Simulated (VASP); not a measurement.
# TiC (P6_3/mmc) in VASP: further runs

TiC is run at these levels: PBE; tasks: single point.

All numbers are computed with VASP 6.6.1; they aren't measurements. Logs are shortened: lines on timing, memory, paths and dates and some standing lists are left out, and cuts for length are marked.

### Step 1. The cell of the first run

Symmetry: P6_3/mmc, No. 194, hexagonal system. Conventional cell: a = 3.085 Å, b = 3.085 Å, c = 14.836 Å, α = 90.00°, β = 90.00°, γ = 120.00°. Within 2.9 Å of Ti (site symmetry -6m2) lie 6 C at 2.17 Å. Within 2.9 Å of Ti (site symmetry 3m) lie 6 C at 2.16 to 2.17 Å. C (site symmetry 3m) has 6 Ti at 2.16 to 2.17 Å and 1 C at 2.49 Å within 2.9 Å. C (site symmetry -3m) has 6 Ti at 2.17 Å within 2.9 Å.

### Step 2. Single point, PBE

File INCAR:

```
ALGO = Normal
EDIFF = 1E-6
ENCUT = 600
GGA = PE
GGA_COMPAT = False
ISIF = 2
ISMEAR = 0
LASPH = True
LCHARG = False
LREAL = False
LWAVE = False
NBANDS = 60
NELM = 120
PREC = Accurate
SIGMA = 0.1
```

File KPOINTS:

```
k-points
0
Gamma
  12 12 3
```

File POSCAR:

```
TiC
1.0
    3.0846333578      0.0000000000      0.0000000000
   -1.5423166789      2.6713708493      0.0000000000
    0.0000000000      0.0000000000     14.8363442212
Ti C
6 6
Direct
    0.0000000000      0.0000000000      0.0000000000
    0.3333333333      0.6666666667      0.1668949879
    0.6666666667      0.3333333333      0.3331050121
    0.0000000000      0.0000000000      0.5000000000
    0.6666666667      0.3333333333      0.6668949879
    0.3333333333      0.6666666667      0.8331050121
    0.6666666667      0.3333333333      0.0840629436
    0.0000000000      0.0000000000      0.2500000000
    0.3333333333      0.6666666667      0.4159370564
    0.3333333333      0.6666666667      0.5840629436
    0.0000000000      0.0000000000      0.7500000000
    0.6666666667      0.3333333333      0.9159370564
```

Potentials or basis: VASP PAW PBE potentials, release 64 (Ti_sv, C).

Run with:

```bash
$ cat potpaw_PBE.64/Ti_sv/POTCAR potpaw_PBE.64/C/POTCAR > POTCAR
$ mpirun -np 1 vasp_std > vasp.out
```

OUTCAR:

```text
EDIFF = 1E-6
   ENCUT = 600
   GGA = PE
   ISIF = 2
   ISMEAR = 0
   LASPH = True
   LREAL = False
   NELM = 120
   PREC = Accurate

 ion  position               nearest neighbor table
   1  0.000  0.000  0.000-   7 2.17  12 2.17   7 2.17  12 2.17   7 2.17  12 2.17
   2  0.333  0.667  0.167-   7 2.16   7 2.16   7 2.16   8 2.17   8 2.17   8 2.17
   3  0.667  0.333  0.333-   9 2.16   9 2.16   9 2.16   8 2.17   8 2.17   8 2.17
   4  0.000  0.000  0.500-   9 2.17  10 2.17   9 2.17  10 2.17   9 2.17  10 2.17
   5  0.667  0.333  0.667-  10 2.16  10 2.16  10 2.16  11 2.17  11 2.17  11 2.17
   6  0.333  0.667  0.833-  12 2.16  12 2.16  12 2.16  11 2.17  11 2.17  11 2.17
   7  0.667  0.333  0.084-   2 2.16   2 2.16   2 2.16   1 2.17   1 2.17   1 2.17
   8  0.000  0.000  0.250-   2 2.17   3 2.17   3 2.17   2 2.17   3 2.17   2 2.17
   9  0.333  0.667  0.416-   3 2.16   3 2.16   3 2.16   4 2.17   4 2.17   4 2.17
  10  0.333  0.667  0.584-   5 2.16   5 2.16   5 2.16   4 2.17   4 2.17   4 2.17
  11  0.000  0.000  0.750-   5 2.17   6 2.17   5 2.17   6 2.17   5 2.17   6 2.17
  12  0.667  0.333  0.916-   6 2.16   6 2.16   6 2.16   1 2.17   1 2.17   1 2.17

  LATTYP: Found a hexagonal cell.
 ALAT       =     3.0846333578
 C/A-ratio  =     4.8097593783

  Lattice vectors:

 A1 = (   3.0846333578,   0.0000000000,   0.0000000000)
 A2 = (  -1.5423166789,   2.6713708493,   0.0000000000)
 A3 = (   0.0000000000,   0.0000000000,  14.8363442212)

Analysis of symmetry for initial positions (statically):
=====================================================================
 Subroutine PRICEL returns:
 Original cell was already a primitive cell.

 Routine SETGRP: Setting up the symmetry group for a
 hexagonal supercell.

 Subroutine GETGRP returns: Found 24 space group operations
 (whereof 12 operations were pure point group operations)
 out of a pool of 24 trial point group operations.

The static configuration has the point symmetry D_3h.
 The point group associated with its full space group is D_6h.

Analysis of symmetry for dynamics (positions and initial velocities):
=====================================================================
 Subroutine PRICEL returns:
 Original cell was already a primitive cell.

 Routine SETGRP: Setting up the symmetry group for a
 hexagonal supercell.

 Subroutine GETGRP returns: Found 24 space group operations
 (whereof 12 operations were pure point group operations)
 out of a pool of 24 trial point group operations.

The dynamic configuration has the point symmetry D_3h.
 The point group associated with its full space group is D_6h.

 Subroutine INISYM returns: Found 24 space group operations
 (whereof 12 operations are pure point group operations),
 and found     1 'primitive' translations

----------------------------------------------------------------------------------------

                                     Primitive cell

  volume of cell :     122.2544

  direct lattice vectors                    reciprocal lattice vectors
     3.084633358  0.000000000  0.000000000     0.324187637  0.187169820  0.000000000
    -1.542316679  2.671370849  0.000000000     0.000000000  0.374339639  0.000000000
     0.000000000  0.000000000 14.836344221     0.000000000  0.000000000  0.067402049

  length of vectors
     3.084633358  3.084633358 14.836344221     0.374339639  0.374339639  0.067402049

  position of ions in fractional coordinates (direct lattice)
     0.000000000  0.000000000  0.000000000
     0.333333333  0.666666667  0.166894988
     0.666666667  0.333333333  0.333105012
     0.000000000  0.000000000  0.500000000
     0.666666667  0.333333333  0.666894988
     0.333333333  0.666666667  0.833105012
     0.666666667  0.333333333  0.084062944
     0.000000000  0.000000000  0.250000000
     0.333333333  0.666666667  0.415937056
     0.333333333  0.666666667  0.584062944
     0.000000000  0.000000000  0.750000000
     0.666666667  0.333333333  0.915937056

  ion indices of the primitive-cell ions
   primitive index   ion index
                 1           1
                 2           2
                 3           3
                 4           4
                 5           5
                 6           6
                 7           7
                 8           8
                 9           9
                10          10
                11          11
                12          12

----------------------------------------------------------------------------------------

 KPOINTS: k-points

Automatic generation of k-mesh.
 Grid dimensions read from file:
 generate k-points for:   12   12    3

 Generating k-lattice:

  Cartesian coordinates                     Fractional coordinates (reciprocal lattice)
     0.027015636  0.015597485  0.000000000     0.083333333 -0.000000000  0.000000000
     0.000000000  0.031194970  0.000000000     0.000000000  0.083333333  0.000000000
     0.000000000  0.000000000  0.022467350     0.000000000  0.000000000  0.333333333

  Length of vectors
     0.031194970  0.031194970  0.022467350

  Shift w.r.t. Gamma in fractional coordinates (k-lattice)
     0.000000000  0.000000000  0.000000000

 Subroutine IBZKPT returns following result:
 ===========================================

 Found     38 irreducible k-points:

 Following reciprocal coordinates:
            Coordinates               Weight
  0.000000  0.000000  0.000000      1.000000
  0.083333  0.000000  0.000000      6.000000
  0.166667  0.000000  0.000000      6.000000
  0.250000  0.000000  0.000000      6.000000
  0.333333  0.000000  0.000000      6.000000
  0.416667  0.000000  0.000000      6.000000
[... 16 lines left out ...]
  0.250000  0.000000  0.333333     12.000000
  0.333333  0.000000  0.333333     12.000000
 [... further k-points ...]
   k-points           NKPTS =     38   k-points in BZ     NKDIM =     38   number of bands    NBANDS=     60
   number of dos      NEDOS =    301   number of ions     NIONS =     12
   total plane-waves  NPLWV =  94080
   dimension x,y,z NGX =    28 NGY =   28 NGZ =  120
   dimension x,y,z NGXF=    56 NGYF=   56 NGZF=  240
   ions per type =               6   6
   NGX,Y,Z   is equivalent  to a cutoff of  15.09, 15.09, 13.45 a.u.
   NGXF,Y,Z  is equivalent  to a cutoff of  30.18, 30.18, 26.89 a.u.
 SYSTEM =  unknown system
   PREC   = accura    normal or accurate (medium, high low for compatibility)
   ISTART =      0    job   : 0-new  1-cont  2-samecut
   ICHARG =      2    charge: 1-file 2-atom 10-const
   ISPIN  =      1    spin polarized calculation?
   LNONCOLLINEAR =      F non collinear calculations
   LSORBIT =      F    spin-orbit coupling
   LASPH  =      T    aspherical Exc in radial PAW
   ENCUT  =  600.0 eV  44.10 Ry    6.64 a.u.   6.16  6.16 29.63*2*pi/ulx,y,z
   NELM   =    120;   NELMIN=  2; NELMDL= -5     # of ELM steps
   EDIFF  = 0.1E-05   stopping-criterion for ELM
   LREAL  =      F    real-space projection
   EDIFFG = 0.1E-04   stopping-criterion for IOM
   NSW    =      0    number of steps for IOM
   IBRION =     -1    ionic relax: 0-MD 1-quasi-New 2-CG
   NFREE  =      0    steps in history (QN), initial steepest desc. (CG)
   ISIF   =      2    stress and relaxation
   ISYM   =      2    0-nonsym 1-usesym 2-fastsym
   POTIM  = 0.5000    time-step for ionic-motion
   TEBEG  =    0.0;   TEEND  =   0.0 temperature during run
   PSTRESS=    0.0 pullay stress
   NELECT =      96.0000    total number of electrons
   NUPDOWN=      -1.0000    fix difference up-down
   EMIN   =  10.00;   EMAX   =-10.00  energy-range for DOS
   EFERMI =   0.00;   METHOD = LEGACY
   ISMEAR =     0;   SIGMA  =   0.10  broadening in eV -4-tet -1-fermi 0-gaus
   EFERMI_NEDOS =   21; number of points for ismear=-14 and -15
   IALGO  =     38    algorithm
   IMIX   =      4    mixing-type and parameters
     AMIX     =   0.40;   BMIX     =  1.00
     AMIX_MAG =   1.60;   BMIX_MAG =  1.00
  volume/ion in A,a.u.               =      10.19        68.75
  Fermi-wavevector in a.u.,A,eV,Ry     =   1.510348  2.854144 31.036946  2.281151
  Thomas-Fermi vector in A             =   2.620550
   LORBIT       =      0    0 simple, 1 ext, 2 COOP (PROOUT), +10 PAW based schemes
   GGA     = PE    functional components
   LHFCALC =     F    Hartree Fock is set to
   AEXX    =    0.0000 exact exchange contribution
   IVDW    =     0    specifies the selected vdW correction
   LEPSILON=     F    determine dielectric tensor
   LRPA    =     F    only Hartree local field effects (RPA)
 non-spin polarized calculation
 Gauss-broadening in eV      SIGMA  =   0.10
  energy-cutoff  :      600.00
  volume of cell :      122.25
 maximum number of plane-waves:      4108
 NGX is ok and might be reduce to    28

 number of electron      95.9999992 magnetization

 Free energy of the ion-electron system (eV)
  ---------------------------------------------------
  ext. energy  EPLUGINS =         0.00000000
  ---------------------------------------------------
  free energy    TOTEN  =      -111.43544805 eV

  energy without entropy =     -111.42909675  energy(sigma->0) =     -111.43227240

 E-fermi :   9.5035     XC(G=0): -12.6763

 val. band max:        9.4579816498   @ k =   0.1667   0.0833   0.0000
 cond. band min:       9.5151845759   @ k =   0.0833   0.0833   0.3333
 fundamental gap:      0.0572029261
 Fermi energy:         9.5035330149

 k-point     1 :       0.0000    0.0000    0.0000
  band No.  band energies     occupation
      1     -47.1691      2.00000
      2     -47.1642      2.00000
      3     -47.1137      2.00000
      4     -47.1006      2.00000
      5     -47.0744      2.00000
      6     -47.0662      2.00000
[... 1501 lines left out ...]
     59      12.2973      0.00000
     60      12.5365      0.00000

 [... further k-points ...]

------------------------ aborting loop because EDIFF is reached ----------------------------------------

  FORCE on cell =-STRESS in cart. coord.  units (eV):
  Direction    XX          YY          ZZ          XY          YZ          ZX
  --------------------------------------------------------------------------------------
  -------------------------------------------------------------------------------------
  Total        0.0804825      0.0804825      0.0454277      0.0000000     -0.0000000      0.0000000
  in kB        1.0547446      1.0547446      0.5953426      0.0000000     -0.0000000      0.0000000
  external PRESSURE =       0.9016106 kB  Pullay stress =       0.0000000 kB

 VOLUME and BASIS-vectors are now :
 -----------------------------------------------------------------------------
  energy-cutoff  :      600.00
  volume of cell :      122.25
      direct lattice vectors                 reciprocal lattice vectors
     3.084633358  0.000000000  0.000000000     0.324187637  0.187169820  0.000000000
    -1.542316679  2.671370849  0.000000000     0.000000000  0.374339639  0.000000000
     0.000000000  0.000000000 14.836344221     0.000000000  0.000000000  0.067402049

 POSITION                                       TOTAL-FORCE (eV/Angst)
 -----------------------------------------------------------------------------------
      0.00000      0.00000      0.00000        -0.000000     -0.000000      0.000000
     -0.00000      1.78091      2.47611        -0.000000      0.000000     -0.000560
      1.54232      0.89046      4.94206         0.000000     -0.000000      0.000560
      0.00000      0.00000      7.41817         0.000000     -0.000000      0.000000
      1.54232      0.89046      9.89428         0.000000     -0.000000     -0.000560
     -0.00000      1.78091     12.36023        -0.000000      0.000000      0.000560
      1.54232      0.89046      1.24719         0.000000     -0.000000      0.000220
      0.00000      0.00000      3.70909        -0.000000     -0.000000      0.000000
     -0.00000      1.78091      6.17099        -0.000000     -0.000000     -0.000220
     -0.00000      1.78091      8.66536        -0.000000      0.000000      0.000220
      0.00000      0.00000     11.12726        -0.000000     -0.000000      0.000000
      1.54232      0.89046     13.58916         0.000000     -0.000000     -0.000220
 -----------------------------------------------------------------------------------
    total drift:                                0.000000     -0.000000      0.000000

  FREE ENERGIE OF THE ION-ELECTRON SYSTEM (eV)
  ---------------------------------------------------
  free  energy   TOTEN  =      -111.4354480473 eV

  energy  without entropy=     -111.4290967498  energy(sigma->0) =     -111.43227240
```

It took 8.6 min on 1 thread of Oxide Virtual Turin-like, shared host; peak memory 0.41 GiB.

What came out:

- Free energy: -111.4354 eV
- Pressure: 0.1 GPa
- Band gap on the k mesh: zero (bands 48 and 49 overlap by 0.95 eV)

### Step 3. Single point, PBE

File INCAR:

```
SYSTEM = TiC
PREC = Accurate
ENCUT = 600
EDIFF = 1E-6
ISMEAR = 0
SIGMA = 0.1
LREAL = .False.
LASPH = .True.
NELM = 120
ALGO = Normal
ISIF = 2
LWAVE = .False.
LCHARG = .False.
GGA = PE
NBANDS = 24
GGA_COMPAT = .False.
```

File KPOINTS:

```
Automatic mesh
0
Gamma
  21 21 18
  0 0 0
```

File POSCAR:

```
TiC
1.0
    3.1578432280      0.0000000000      0.0000000000
   -1.5789216140      2.7347724566      0.0000000000
    0.0000000000      0.0000000000      4.7055789197
Ti C
2 2
Direct
    0.0000000000      0.0000000000      0.0000000000
    0.3333333333      0.6666666667      0.5000000000
    0.6666666667      0.3333333333      0.2500000000
    0.6666666667      0.3333333333      0.7500000000
```

Potentials or basis: VASP PAW PBE potentials, release 64 (Ti_sv, C).

Run with:

```bash
$ cat potpaw_PBE.64/Ti_sv/POTCAR potpaw_PBE.64/C/POTCAR > POTCAR
$ mpirun -np 1 vasp_std > vasp.out
```

Wall time 11 min (1 thread of Oxide Virtual Turin-like, shared host); peak memory 0.53 GiB.

It converged, with:

* Free energy: -36.8584 eV
* Pressure: 0.2 GPa
* Band gap on the k mesh: zero (bands 16 and 17 overlap by 1.00 eV)

Stress tensor (GPa, compression positive):
```
-0.02  0.00  0.00
 0.00 -0.02  0.00
 0.00  0.00  0.54
```

Levels at points of the mesh, in eV from the Fermi level:
```
           k point  band 14  band 15  band 16  band 17  band 18  band 19
(0.00, 0.00, 0.00)    -1.13    -1.13     0.55     0.55     0.63     0.66
(0.00, 0.00, 0.50)    -2.80    -2.60    -2.60     2.02     2.02     2.02
```

The gap in the log of VASP goes by the Fermi energy; the results here count the filled bands.